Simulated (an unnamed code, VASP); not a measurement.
# One calculation of Tc, two programs

The input INCAR:

```
SYSTEM = Tc
PREC = Accurate
ENCUT = 520
EDIFF = 1E-6
ISMEAR = 0
SIGMA = 0.05
LREAL = .FALSE.
LASPH = .TRUE.
NELM = 150
ALGO = Fast
ISIF = 2
LWAVE = .FALSE.
LCHARG = .FALSE.
MAGMOM = 0 0 0
LORBIT = 11
LSORBIT = .TRUE.
GGA_COMPAT = .FALSE.
LORBMOM = .TRUE.
LMAXMIX = 4
GGA = PE
NBANDS = 24
```

KPOINTS

```
regular mesh
0
G
  20 20 20
  0 0 0
```

POSCAR

```
Tc
1.0
   -1.5401792770      1.5401792770      1.5401792770
    1.5401792770     -1.5401792770      1.5401792770
    1.5401792770      1.5401792770     -1.5401792770
Tc
1
Direct
    0.0000000000      0.0000000000      0.0000000000
```

Input for the unnamed code:

```yaml
crystal:
  lattice:
    - [-1.540179277, 1.540179277, 1.540179277]
    - [1.540179277, -1.540179277, 1.540179277]
    - [1.540179277, 1.540179277, -1.540179277]
  atoms:
    - { symbol: Tc, position: [0.0, 0.0, 0.0] }
basis:
  ecutwfc: 600
  ecutrho_ratio: 5
kpoints:
  mp_grid: { grid: [20, 20, 20] }
hamiltonian:
  xc: pbe
scf:
  occupations: { method: gaussian, width: 0.05 }
output:
  forces: true
  stress: true
  eigenvalues: true
  populations: true
magnetization:
  noncollinear: true
  spin_orbit: true
```

Alike in both runs: task single point; functional PBE; k mesh 20 × 20 × 20; occupations gaussian, width 0.05 eV; non-collinear spin, spin-orbit coupling.

|  | VASP | unnamed code |
| --- | --- | --- |
| version | VASP 6.6.1 | unnamed code |
| potentials or method | VASP PAW PBE potentials, release 64 (Tc_pv) | plane waves, PAW |
| plane-wave cutoff (eV) | 520 | 600 |
| valence electrons in the cell | 13 | 15 |

The unnamed code gave:

| Item | Value |
| --- | --- |
| pressure (GPa) | 0.0 |

Problem. Estimate VASP's values.

Solution. Pressure (GPa): -0.6.

VASP's potentials hold 13 valence electrons a cell and the unnamed code's 15, so a difference there can come from the potentials and not from the codes.

Time and hardware:

- unnamed code: 12 s of wall time on 4 threads (processor not recorded), started by `dft run input.yaml --threads 4 --pin off --max-ram 8192MiB --backend cpu --events-out ev --progress --plain --runs-dir out`.

Each run was timed once on a shared host, so it is rough. A run may also have computed things that aren't shown. The unnamed code was a development build. These times show the scale of the cost.
